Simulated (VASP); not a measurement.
# Ir (Fm-3m) in VASP: single point with PBEsol

Aim: the single point of Ir with PBEsol.

Program: VASP 6.6.1. These are calculated values, not measurements. Logs are shortened: lines on timing, memory, paths and dates and some standing lists are left out, and cuts for length are marked.

## 1. The cell of the first run

It takes space group Fm-3m (No. 225, cubic). Conventional cell: a = 3.817 Å, b = 3.817 Å, c = 3.817 Å, α = 90.00°, β = 90.00°, γ = 90.00°. Ir (site symmetry m-3m) has 12 Ir at 2.70 Å within 3.6 Å.

## 2. Single point, PBEsol (13.91 Å³/atom)

Contents of INCAR:

```
PREC = Accurate
ENCUT = 500
EDIFF = 1E-6
ISMEAR = 0
SIGMA = 0.05
LREAL = False
LASPH = True
NELM = 120
ALGO = Normal
ISIF = 2
LWAVE = False
LCHARG = False
GGA = PS
NBANDS = 10
GGA_COMPAT = False
```

Contents of KPOINTS:

```
Automatic mesh
0
Gamma
  16 16 16
```

Contents of POSCAR:

```
Ir
1.0
    0.0000000000      1.9086626224      1.9086626224
    1.9086626224      0.0000000000      1.9086626224
    1.9086626224      1.9086626224      0.0000000000
Ir
1
Direct
    0.0000000000      0.0000000000      0.0000000000
```

Potentials or basis: VASP PAW PBE potentials, release 64 (Ir).

The run is started by

```sh
> cat potpaw_PBE.64/Ir/POTCAR > POTCAR
> mpirun -np 1 vasp_std > vasp.out
```

OUTCAR:

```text
PREC = Accurate
   ENCUT = 500
   EDIFF = 1E-6
   ISMEAR = 0
   LREAL = False
   LASPH = True
   NELM = 120
   ISIF = 2
   GGA = PS

 ion  position               nearest neighbor table
   1  0.000  0.000  0.000-

  LATTYP: Found a face centered cubic cell.
 ALAT       =     3.8173252448

  Lattice vectors:

 A1 = (   0.0000000000,   1.9086626224,   1.9086626224)
 A2 = (   1.9086626224,   0.0000000000,   1.9086626224)
 A3 = (   1.9086626224,   1.9086626224,   0.0000000000)

Analysis of symmetry for initial positions (statically):
=====================================================================
 Subroutine PRICEL returns:
 Original cell was already a primitive cell.

 Routine SETGRP: Setting up the symmetry group for a
 face centered cubic supercell.

 Subroutine GETGRP returns: Found 48 space group operations
 (whereof 48 operations were pure point group operations)
 out of a pool of 48 trial point group operations.

The static configuration has the point symmetry O_h .

Analysis of symmetry for dynamics (positions and initial velocities):
=====================================================================
 Subroutine PRICEL returns:
 Original cell was already a primitive cell.

 Routine SETGRP: Setting up the symmetry group for a
 face centered cubic supercell.

 Subroutine GETGRP returns: Found 48 space group operations
 (whereof 48 operations were pure point group operations)
 out of a pool of 48 trial point group operations.

The dynamic configuration has the point symmetry O_h .

 Subroutine INISYM returns: Found 48 space group operations
 (whereof 48 operations are pure point group operations),
 and found     1 'primitive' translations

----------------------------------------------------------------------------------------

                                     Primitive cell

  volume of cell :      13.9065

  direct lattice vectors                    reciprocal lattice vectors
     0.000000000  1.908662622  1.908662622    -0.261963531  0.261963531  0.261963531
     1.908662622  0.000000000  1.908662622     0.261963531 -0.261963531  0.261963531
     1.908662622  1.908662622  0.000000000     0.261963531  0.261963531 -0.261963531

  length of vectors
     2.699256567  2.699256567  2.699256567     0.453734145  0.453734145  0.453734145

  position of ions in fractional coordinates (direct lattice)
     0.000000000  0.000000000  0.000000000

  ion indices of the primitive-cell ions
   primitive index   ion index
                 1           1

----------------------------------------------------------------------------------------

 KPOINTS: Automatic mesh

Automatic generation of k-mesh.
 Grid dimensions read from file:
 generate k-points for:   16   16   16

 Generating k-lattice:

  Cartesian coordinates                     Fractional coordinates (reciprocal lattice)
    -0.016372721  0.016372721  0.016372721     0.062500000  0.000000000  0.000000000
     0.016372721 -0.016372721  0.016372721     0.000000000  0.062500000  0.000000000
     0.016372721  0.016372721 -0.016372721     0.000000000  0.000000000  0.062500000

  Length of vectors
     0.028358384  0.028358384  0.028358384

  Shift w.r.t. Gamma in fractional coordinates (k-lattice)
     0.000000000  0.000000000  0.000000000

 Subroutine IBZKPT returns following result:
 ===========================================

 Found    145 irreducible k-points:

 Following reciprocal coordinates:
            Coordinates               Weight
  0.000000  0.000000  0.000000      1.000000
  0.062500  0.000000  0.000000      8.000000
  0.125000  0.000000  0.000000      8.000000
  0.187500  0.000000  0.000000      8.000000
  0.250000  0.000000  0.000000      8.000000
  0.312500  0.000000  0.000000      8.000000
[... 16 lines left out ...]
 -0.125000  0.062500  0.000000     24.000000
 -0.062500  0.062500  0.000000     12.000000
 [... further k-points ...]
   k-points           NKPTS =    145   k-points in BZ     NKDIM =    145   number of bands    NBANDS=     10
   number of dos      NEDOS =    301   number of ions     NIONS =      1
   total plane-waves  NPLWV =   8000
   dimension x,y,z NGX =    20 NGY =   20 NGZ =   20
   dimension x,y,z NGXF=    40 NGYF=   40 NGZF=   40
   ions per type =               1
   NGX,Y,Z   is equivalent  to a cutoff of  12.32, 12.32, 12.32 a.u.
   NGXF,Y,Z  is equivalent  to a cutoff of  24.64, 24.64, 24.64 a.u.
 SYSTEM =  unknown system
   PREC   = accura    normal or accurate (medium, high low for compatibility)
   ISTART =      0    job   : 0-new  1-cont  2-samecut
   ICHARG =      2    charge: 1-file 2-atom 10-const
   ISPIN  =      1    spin polarized calculation?
   LNONCOLLINEAR =      F non collinear calculations
   LSORBIT =      F    spin-orbit coupling
   LASPH  =      T    aspherical Exc in radial PAW
   ENCUT  =  500.0 eV  36.75 Ry    6.06 a.u.   4.92  4.92  4.92*2*pi/ulx,y,z
   NELM   =    120;   NELMIN=  2; NELMDL= -5     # of ELM steps
   EDIFF  = 0.1E-05   stopping-criterion for ELM
   LREAL  =      F    real-space projection
   EDIFFG = 0.1E-04   stopping-criterion for IOM
   NSW    =      0    number of steps for IOM
   IBRION =     -1    ionic relax: 0-MD 1-quasi-New 2-CG
   NFREE  =      0    steps in history (QN), initial steepest desc. (CG)
   ISIF   =      2    stress and relaxation
   ISYM   =      2    0-nonsym 1-usesym 2-fastsym
   POTIM  = 0.5000    time-step for ionic-motion
   TEBEG  =    0.0;   TEEND  =   0.0 temperature during run
   PSTRESS=    0.0 pullay stress
   NELECT =       9.0000    total number of electrons
   NUPDOWN=      -1.0000    fix difference up-down
   EMIN   =  10.00;   EMAX   =-10.00  energy-range for DOS
   EFERMI =   0.00;   METHOD = LEGACY
   ISMEAR =     0;   SIGMA  =   0.05  broadening in eV -4-tet -1-fermi 0-gaus
   EFERMI_NEDOS =   21; number of points for ismear=-14 and -15
   IALGO  =     38    algorithm
   IMIX   =      4    mixing-type and parameters
     AMIX     =   0.40;   BMIX     =  1.00
     AMIX_MAG =   1.60;   BMIX_MAG =  1.00
  volume/ion in A,a.u.               =      13.91        93.85
  Fermi-wavevector in a.u.,A,eV,Ry     =   1.416065  2.675975 27.282945  2.005240
  Thomas-Fermi vector in A             =   2.537438
   LORBIT       =      0    0 simple, 1 ext, 2 COOP (PROOUT), +10 PAW based schemes
   GGA     = PS    functional components
   LHFCALC =     F    Hartree Fock is set to
   AEXX    =    0.0000 exact exchange contribution
   IVDW    =     0    specifies the selected vdW correction
   LEPSILON=     F    determine dielectric tensor
   LRPA    =     F    only Hartree local field effects (RPA)
 non-spin polarized calculation
 Gauss-broadening in eV      SIGMA  =   0.05
  energy-cutoff  :      500.00
  volume of cell :       13.91
 maximum number of plane-waves:       363
   NGX =  9   NGY =  9   NGZ =  9

 number of electron       9.0000001 magnetization

 Free energy of the ion-electron system (eV)
  ---------------------------------------------------
  ext. energy  EPLUGINS =         0.00000000
  ---------------------------------------------------
  free energy    TOTEN  =        -9.80703751 eV

  energy without entropy =       -9.80533895  energy(sigma->0) =       -9.80618823

 E-fermi :  10.5423     XC(G=0): -14.2014

 val. band max:       10.5423417607   @ k =   0.3750   0.0625   0.0000
 cond. band min:      10.5507599554   @ k =  -0.3750   0.1875   0.0000
 fundamental gap:      0.0084181947
 Fermi energy:        10.5423462137

 k-point     1 :       0.0000    0.0000    0.0000
  band No.  band energies     occupation
      1      -0.8311      2.00000
      2       6.5449      2.00000
      3       6.5449      2.00000
      4       6.5449      2.00000
      5       9.3372      2.00000
      6       9.3372      2.00000
      7      24.8285      0.00000
      8      30.5068      0.00000
      9      30.5068      0.00000
     10      30.5068      0.00000

 k-point     2 :       0.0625    0.0000    0.0000
  band No.  band energies     occupation
      1      -0.6540      2.00000
      2       6.4488      2.00000
      3       6.6225      2.00000
      4       6.6225      2.00000
      5       9.2863      2.00000
      6       9.2863      2.00000
      7      25.1380      0.00000
      8      29.5836      0.00000
      9      30.8010      0.00000
     10      30.8010      0.00000

 k-point     3 :       0.1250    0.0000    0.0000
  band No.  band energies     occupation
      1      -0.1465      2.00000
      2       6.2133      2.00000
      3       6.8167      2.00000
      4       6.8167      2.00000
      5       9.1870      2.00000
      6       9.1870      2.00000
      7      25.9625      0.00000
      8      27.8957      0.00000
      9      31.6493      0.00000
     10      31.6493      0.00000

 k-point     4 :       0.1875    0.0000    0.0000
  band No.  band energies     occupation
      1       0.6059      2.00000
      2       5.9875      2.00000
      3       6.9980      2.00000
      4       6.9980      2.00000
      5       9.2013      2.00000
      6       9.2013      2.00000
      7      26.0424      0.00000
      8      27.0883      0.00000
      9      32.9492      0.00000
     10      32.9492      0.00000

 k-point     5 :       0.2500    0.0000    0.0000
  band No.  band energies     occupation
      1       1.4128      2.00000
      2       6.0145      2.00000
      3       7.0034      2.00000
      4       7.0034      2.00000
      5       9.5148      2.00000
      6       9.5148      2.00000
      7      24.3669      0.00000
      8      27.4118      0.00000
      9      34.4327      0.00000
     10      34.4331      0.00000

 k-point     6 :       0.3125    0.0000    0.0000
  band No.  band energies     occupation
      1       1.9838      2.00000
      2       6.5888      2.00000
      3       6.8423      2.00000
      4       6.8423      2.00000
      5      10.1025      2.00000
      6      10.1025      2.00000
      7      22.5651      0.00000
      8      26.5082      0.00000
      9      33.9634      0.00000
     10      33.9634      0.00000
[... 183 lines left out ...]
 k-point    21 :      -0.2500    0.0625    0.0000
  band No.  band energies     occupation
      1       1.7975      2.00000
      2       5.9532      2.00000
      3       6.9355      2.00000
      4       7.0773      2.00000
      5       9.2154      2.00000
      6      10.2777      2.00000
      7      23.9370      0.00000
      8      27.3997      0.00000
      9      32.6541      0.00000
     10      33.7351      0.00000

 k-point    22 :      -0.1875    0.0625    0.0000
  band No.  band energies     occupation
      1       1.0299      2.00000
      2       5.8159      2.00000
      3       7.0537      2.00000
      4       7.1395      2.00000
      5       8.8209      2.00000
      6       9.7292      2.00000
      7      25.6476      0.00000
      8      27.5130      0.00000
      9      32.0807      0.00000
     10      34.4471      0.00000

 k-point    23 :      -0.1250    0.0625    0.0000
  band No.  band energies     occupation
      1       0.2320      2.00000
      2       6.0084      2.00000
      3       6.9595      2.00000
      4       6.9818      2.00000
      5       8.8429      2.00000
      6       9.4510      2.00000
      7      26.5396      0.00000
      8      27.3328      0.00000
      9      31.1820      0.00000
     10      32.8011      0.00000

 k-point    24 :      -0.0625    0.0625    0.0000
  band No.  band energies     occupation
      1      -0.3656      2.00000
      2       6.2754      2.00000
      3       6.7303      2.00000
      4       6.7846      2.00000
      5       9.0693      2.00000
      6       9.3629      2.00000
      7      25.6281      0.00000
      8      28.7557      0.00000
      9      30.6979      0.00000
     10      31.5513      0.00000

 [... further k-points ...]

------------------------ aborting loop because EDIFF is reached ----------------------------------------

  FORCE on cell =-STRESS in cart. coord.  units (eV):
  Direction    XX          YY          ZZ          XY          YZ          ZX
  --------------------------------------------------------------------------------------
  -------------------------------------------------------------------------------------
  Total        0.4640651      0.4640651      0.4640651      0.0000000      0.0000000      0.0000000
  in kB       53.4652985     53.4652985     53.4652985      0.0000000      0.0000000      0.0000000
  external PRESSURE =      53.4652985 kB  Pullay stress =       0.0000000 kB

 VOLUME and BASIS-vectors are now :
 -----------------------------------------------------------------------------
  energy-cutoff  :      500.00
  volume of cell :       13.91
      direct lattice vectors                 reciprocal lattice vectors
     0.000000000  1.908662622  1.908662622    -0.261963531  0.261963531  0.261963531
     1.908662622  0.000000000  1.908662622     0.261963531 -0.261963531  0.261963531
     1.908662622  1.908662622  0.000000000     0.261963531  0.261963531 -0.261963531

 POSITION                                       TOTAL-FORCE (eV/Angst)
 -----------------------------------------------------------------------------------
      0.00000      0.00000      0.00000        -0.000000     -0.000000      0.000000
 -----------------------------------------------------------------------------------
    total drift:                                0.000000      0.000000      0.000000

  FREE ENERGIE OF THE ION-ELECTRON SYSTEM (eV)
  ---------------------------------------------------
  free  energy   TOTEN  =        -9.8070375090 eV

  energy  without entropy=       -9.8053389549  energy(sigma->0) =       -9.80618823
```

It took 12 s on 1 thread of Intel Xeon (Emerald Rapids), shared host; peak memory 0.14 GiB.

Results:

* Free energy: -9.8070 eV
* Pressure: 5.3 GPa
* Band gap on the k mesh: zero (an odd number of electrons rules out a gap without spin polarisation)

Levels at points of the mesh, in eV from the Fermi level:
| k point | band 1 | band 2 | band 3 | band 4 | band 5 | band 6 | band 7 | band 8 | band 9 |
| --- | --- | --- | --- | --- | --- | --- | --- | --- | --- |
| (0.00, 0.00, 0.00) | -11.37 | -4.00 | -4.00 | -4.00 | -1.21 | -1.21 | 14.29 | 19.96 | 19.96 |
| (0.50, 0.00, 0.00) | -8.32 | -4.10 | -4.10 | -0.86 | 0.95 | 0.95 | 7.41 | 13.82 | 19.91 |
| (0.50, 0.50, 0.00) | -8.14 | -7.55 | 0.93 | 1.54 | 1.54 | 1.65 | 10.71 | 11.75 | 11.75 |

Caveat: the cell stands under pressure; the PAW data sets were made with another functional, which shifts forces and pressure a little; spin-orbit coupling is left out, which moves the levels of the heavy elements.
